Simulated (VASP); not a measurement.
The system is BaTe.

```xyz
2
Lattice="0.0000 3.5324 3.3639 3.5324 0.0000 3.3639 3.5324 3.5324 0.0000" Properties=species:S:1:pos:R:3 pbc="T T T"
Ba    0.0000    0.0000    0.0000
Te    3.5324    3.5324    3.3639
```

This cell differs from its parent crystal: uniaxial z strain -4.8%.

Base run:

```yaml
Program: VASP 6.6.1
Functional: HSE06
Potentials_or_basis: VASP PAW PBE potentials, release 64 (Ba_sv, Te)
Cutoff: 520 eV
k_mesh: 4 × 4 × 4
Occupations: gaussian, width 0.01 eV
Spin: no spin polarisation
```

Its results: band gap on the k mesh 2.08 eV (least direct gap 2.51 eV); pressure 1.9 GPa.

The run is repeated on the same cell with these changes: functional from HSE06 to r2SCAN; k mesh from 4 × 4 × 4 to 6 × 6 × 6. What comes out?

Band gap on the k mesh 1.70 eV (least direct gap 2.10 eV); pressure 2.3 GPa.

Several settings changed at once.

Caveats: the PAW data sets were made with another functional, which shifts forces and pressure a little; spin-orbit coupling is left out, which moves the levels of the heavy elements.

A k mesh can miss the band edges.

Wall time of the runs with 2 atoms in the input: r2SCAN single point, 1.9 min; HSE06 single point, 11 min. They ran on one MPI rank of AMD EPYC 9R14 (Zen 4). Launch command: `mpirun -np 1 vasp_std > vasp.out`. This isn't a like-for-like benchmark. The hosts were shared, so the times are rough.
